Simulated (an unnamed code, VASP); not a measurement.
**Two plane-wave programs on Zn2SiN2**

```xyz
5
Lattice="5.0922 0.0000 0.0000 -2.5461 4.4100 0.0000 0.0000 0.0000 3.5460" Properties=species:S:1:pos:R:3 pbc="T T T"
Zn    0.0000    2.9400    1.7730
Zn    2.5461    1.4700    1.7730
Si    0.0000    0.0000    1.7730
N     0.0000    2.9400    0.0000
N     2.5461    1.4700    0.0000
```

Alike in both runs: functional PBE; k mesh 12 × 12 × 10; occupations gaussian, width 0.1 eV; no spin polarisation.

The unnamed code relaxed the structure, and its values are those at the end. VASP's run is a single point on that final structure, the one shown.

```csv
,VASP,unnamed code
version,VASP 6.6.1,unnamed code
potentials or method,"VASP PAW PBE potentials, release 64 (Zn, Si, N)","scalar-relativistic, plane waves, PAW"
plane-wave cutoff (eV),600,420
valence electrons in the cell,38,38
```

```csv
,VASP,unnamed code,unnamed code less VASP
gap on the k mesh at the Fermi level (eV),none,none,-
pressure (GPa),0.6,0.0,-0.59
```

A gap of «none» marks a metal or a gap that the smearing closes. With one functional, cell and mesh, what is left measures potentials, basis and numerics.

Cost of the runs:

- unnamed code: 53 s of wall time on 1 thread of an Arm Neoverse V2, started by `dft run input.yaml --threads 1 --pin off --max-ram 2560MiB --backend cpu --events-out ev --progress --plain --runs-dir out`.

Each run was timed once on a host shared with other jobs, which can slow it. The unnamed code's time covers its whole relaxation, of 5 steps. The unnamed code was a development build. These times show the scale of the cost.
